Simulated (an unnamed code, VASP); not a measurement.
# Two plane-wave programs on Li

The input INCAR:

```
SYSTEM = Li
PREC     = Accurate       ! precision mode
ENCUT    = 600            ! plane-wave cutoff, eV
EDIFF    = 1E-6           ! SCF threshold, eV
ISMEAR   = -1             ! smearing method
SIGMA    = 0.08           ! smearing width, eV
LREAL    = .FALSE.        ! projectors in reciprocal space
LASPH    = .TRUE.         ! aspherical terms in the spheres
NELM     = 80             ! most SCF steps
ALGO     = Normal         ! electronic algorithm
ISIF     = 3              ! what is computed and relaxed
LWAVE    = .FALSE.        ! write WAVECAR
LCHARG   = .FALSE.        ! write CHGCAR
GGA      = PE             ! functional
IBRION   = 2              ! ionic algorithm
NSW      = 60             ! ionic steps
EDIFFG   = -0.005         ! ionic threshold
```

Contents of KPOINTS:

```
Automatic mesh
0
G
  8 8 11
  0 0 0
```

File POSCAR:

```
Li
1.0
    4.8319109382      0.0000000000      0.0000000000
   -2.4159554691      4.1845576213      0.0000000000
    0.0000000000      0.0000000000      2.9957847817
Li
3
Direct
    0.0000000000      0.0000000000      0.0000000000
    0.3333333333      0.6666666667      0.5000000000
    0.6666666667      0.3333333333      0.5000000000
```

Input for the unnamed code:

```yaml
crystal:
  lattice:
    - [4.8319109382, 0.0, 0.0]
    - [-2.4159554691, 4.1845576213, 0.0]
    - [0.0, 0.0, 2.9957847817]
  atoms:
    - { symbol: Li, position: [0.0, 0.0, 0.0] }
    - { symbol: Li, position: [0.3333333333, 0.6666666667, 0.5] }
    - { symbol: Li, position: [0.6666666667, 0.3333333333, 0.5] }
kpoints:
  mp_grid: { grid: [8, 8, 11] }
scf:
  occupations: { method: fermi_dirac, width: 0.08 }
hamiltonian:
  xc: pbe
  pseudopotentials: { kind: paw }
output:
  forces: true
  stress: true
relax:
  f_tol: 0.005
  max_steps: 40
  cell: {}
```

Alike in both runs: task relaxation of cell and atoms; functional PBE; k mesh 8 × 8 × 11; occupations fermi-dirac, width 0.08 eV; no spin polarisation.

|  | VASP | unnamed code |
| --- | --- | --- |
| version | VASP 6.6.1 | unnamed code |
| potentials or method | VASP PAW PBE potentials, release 64 (Li_sv) | PAW with the unnamed code's default frozen-core files, scalar-relativistic |
| plane-wave cutoff (eV) | 600 | 420 |
| valence electrons in the cell | 9 | 9 |

```tsv
	VASP	unnamed code	unnamed code less VASP
relaxed volume (Å³/atom)	20.13	20.28	+0.144
relaxed length of the cell vector where the two differ most in proportion (Å)	2.888	2.897	+0.0086
```

Noted on VASP's run: the cutoff is under 1.25 times that of the potentials, so the pressure is a little rough.

How long it took:

|  | unnamed code | VASP |
| --- | --- | --- |
| wall time | 8.7 s | not given |
| run on | 1 thread | 1 core |
| processor | Arm Neoverse V1 | Intel Xeon 6975P-C (Granite Rapids) |
| launch command | `dft run input.yaml --threads 1 --pin off --max-ram 3072MiB --backend cpu --events-out ev --progress --plain --runs-dir out` | `mpirun -np 1 vasp_std > vasp.out` |

Each time is that of a single run on a host shared with other jobs, which can slow it. The unnamed code's time covers its whole relaxation, of 5 steps. The unnamed code was a development build.
